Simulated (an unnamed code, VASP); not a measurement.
One calculation of InAs, two programs

```
In As
1.0
     0.02563    3.08795    3.06233
     3.08795    0.02563    3.06233
     3.11358    3.11358    0.00000
In As
1 1
Cartesian
  0.0000 0.0000 0.0084
  1.5568 1.5568 1.5228
```

Change from the starting cell: strained cell.

Alike in both runs: functional PBE; k mesh 10 × 10 × 10; occupations gaussian, width 0.1 eV; no spin polarisation.

The unnamed code relaxed the structure, and its values are those at the end. VASP's run is a single point on that final structure, the one shown.

|  | VASP | unnamed code |
| --- | --- | --- |
| version | VASP 6.6.1 | unnamed code |
| potentials or method | VASP PAW PBE potentials, release 64 (In_d, As), cutoff 500 eV | scalar-relativistic, plane waves, PAW |
| valence electrons in the cell | 18 | 28 |

```csv
,VASP,unnamed code,unnamed code less VASP
gap on the k mesh at the Fermi level (eV),none,none,-
pressure (GPa),0.7,0.7,-0.05
```

A gap of «none» marks a metal or a gap that the smearing closes. VASP's potentials hold 18 valence electrons a cell and the unnamed code's 28, so a difference there can come from the potentials and not from the codes. The unnamed code's warnings: stress scf threshold loose.

How long it took:

- unnamed code: 6.6 s of wall time on 4 threads of an Intel Xeon 6975P-C (Granite Rapids), started by `dft run input.yaml --threads 4 --pin off --max-ram 8192MiB --backend cpu --events-out ev --progress --plain --runs-dir out`.

Each time is that of a single run on a shared host, so it is rough. The unnamed code's time covers its whole relaxation, of 3 steps. The unnamed code was a development build.
